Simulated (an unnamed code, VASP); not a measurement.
**One calculation of Te2W, two programs**

INCAR

```
PREC = Accurate
ENCUT = 400
EDIFF = 1E-6
ISMEAR = 0
SIGMA = 0.04
LREAL = False
LASPH = True
NELM = 120
ALGO = Normal
ISIF = 2
LWAVE = False
LCHARG = False
LDIPOL = True
IDIPOL = 3
DIPOL = 0.5 0.5 0.389
GGA = PS
IVDW = 13
NBANDS = 20
GGA_COMPAT = False
NELMDL = -8
```

File KPOINTS:

```
regular mesh
0
Gamma
  12 12 1
```

POSCAR

```
Te2W
1.0
    3.4915253030      0.0000000000      0.0000000000
   -1.7457626515      3.0237496104      0.0000000000
    0.0000000000      0.0000000000     24.3000000000
Te W
2 1
Direct
    0.6666666667      0.3333333333      0.3148474382
    0.6666666667      0.3333333333      0.4638194303
    0.3333333333      0.6666666667      0.3892092243
```

Input for the unnamed code:

```yaml
crystal:
  lattice:
    - [3.491525303, 0.0, 0.0]
    - [-1.7457626515, 3.0237496104, 0.0]
    - [0.0, 0.0, 24.3]
  atoms:
    - { symbol: Te, position: [0.6666666667, 0.3333333333, 0.3148474382] }
    - { symbol: W, position: [0.3333333333, 0.6666666667, 0.3892092243] }
    - { symbol: Te, position: [0.6666666667, 0.3333333333, 0.4638194303] }
basis:
  ecutwfc: 420
kpoints:
  mp_grid: { grid: [12, 12, 1] }
hamiltonian:
  xc: pbesol
  dispersion: d4
  pseudopotentials: { kind: paw, paw: { folder: soft_1 } }
scf:
  occupations: { method: gaussian, width: 0.04 }
  n_extra_bands: 7
  max_iter: 160
output:
  forces: true
  eigenvalues: true
efield:
  axis: 3
  dipole_correction: true
```

Alike in both runs: task single point; functional PBEsol; dispersion D4; k mesh 12 × 12 × 1; occupations gaussian, width 0.04 eV; no spin polarisation.

```csv
,VASP,unnamed code
version,VASP 6.6.1,unnamed code
potentials or method,"VASP PAW PBE potentials, release 64 (Te, W_sv), cutoff 400 eV","scalar-relativistic, plane waves, PAW"
valence electrons in the cell,26,46
```

The unnamed code gave:

* gap on the k mesh at the Fermi level (eV): 1.21
* least direct gap on the mesh (eV): 1.21
* rms of the force components (eV/Å): 0.032

Problem. Estimate VASP's values.

Solution. gap on the k mesh at the Fermi level (eV): 1.21; least direct gap on the mesh (eV): 1.21; rms of the force components (eV/Å): 0.031.

VASP's potentials were made for PBE, not for PBEsol, and the unnamed code warns of the same on its side. VASP's potentials hold 26 valence electrons a cell and the unnamed code's 46, so a difference there can come from the potentials and not from the codes.

Spin-orbit coupling is off throughout.

Time and hardware:

|  | unnamed code | VASP |
| --- | --- | --- |
| wall time | 8 s | not given |
| run on | 2 threads | 1 core |
| processor | Arm Neoverse V2 | Intel Xeon 8259CL |
| launch command | `dft run input.yaml --threads 2 --pin off --max-ram 5120MiB --backend cpu --events-out ev --progress --plain --runs-dir out` | `mpirun -np 1 vasp_std > vasp.out` |

Each time is that of a single run on a host shared with other jobs, which can slow it. A time includes anything else that the run computed. The unnamed code was a development build.
